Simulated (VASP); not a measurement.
Set up this calculation in VASP 6.6.1, as the native input.

- Task: single point
- Functional: PBE
- Potentials or basis: VASP PAW PBE potentials, release 64 (Cs_sv, Se, I)
- Cutoff: 500 eV
- k mesh: 6 × 6 × 6
- Occupations: gaussian, width 0.1 eV
- Spin: no spin polarisation
- Dipole correction: no
- Further INCAR settings: ALGO = Normal; EDIFF = 1e-06; NBANDS = 42

The structure of CsSe2I6 lies in POSCAR:

```
CsSe2I6
1.0
    0.0000000000      5.9226429983      5.9226429983
    5.9226429983      0.0000000000      5.9226429983
    5.9226429983      5.9226429983      0.0000000000
Cs Se I
1 2 6
Direct
    0.0000000000      0.0000000000      0.0000000000
    0.2500000000      0.2500000000      0.2500000000
    0.7500000000      0.7500000000      0.7500000000
    0.2933282156      0.7066717844      0.2933282156
    0.7066717844      0.2933282156      0.7066717844
    0.7066717844      0.2933282156      0.2933282156
    0.7066717844      0.7066717844      0.2933282156
    0.2933282156      0.7066717844      0.7066717844
    0.2933282156      0.2933282156      0.7066717844
```

The cell was generated, and may not be a known phase.

One way to write it, as run:

INCAR

```
PREC = Accurate ; ENCUT = 500
EDIFF = 1E-6 ; ISMEAR = 0
SIGMA = 0.1 ; LREAL = F
LASPH = T ; NELM = 120
ALGO = Normal ; ISIF = 2
LWAVE = F ; LCHARG = F
GGA = PE ; NBANDS = 42
GGA_COMPAT = F
```

KPOINTS

```
regular mesh
0
Gamma
  6 6 6
```

Potentials or basis: VASP PAW PBE potentials, release 64 (Cs_sv, Se, I).

Run with:

```console
$ cat potpaw_PBE.64/Cs_sv/POTCAR potpaw_PBE.64/Se/POTCAR potpaw_PBE.64/I/POTCAR > POTCAR
$ mpirun -np 1 vasp_std > vasp.out
```

Results of the run:

```yaml
Pressure: 0.0 GPa
Largest_force: 0.004 eV/Å
Band_gap_on_the_k_mesh: zero (an odd number of electrons rules out a gap without spin polarisation)
```

Caveat: spin-orbit coupling is left out, which moves the levels of the heavy elements; an odd number of electrons without spin polarisation forces a metal; a magnetic or distorted state may lie lower.

It took 4.1 min on 1 thread of Intel(R) Xeon(R) Platinum 8375C CPU @ 2.90GHz (Ice Lake), on a shared host, peak memory 0.7 GiB.
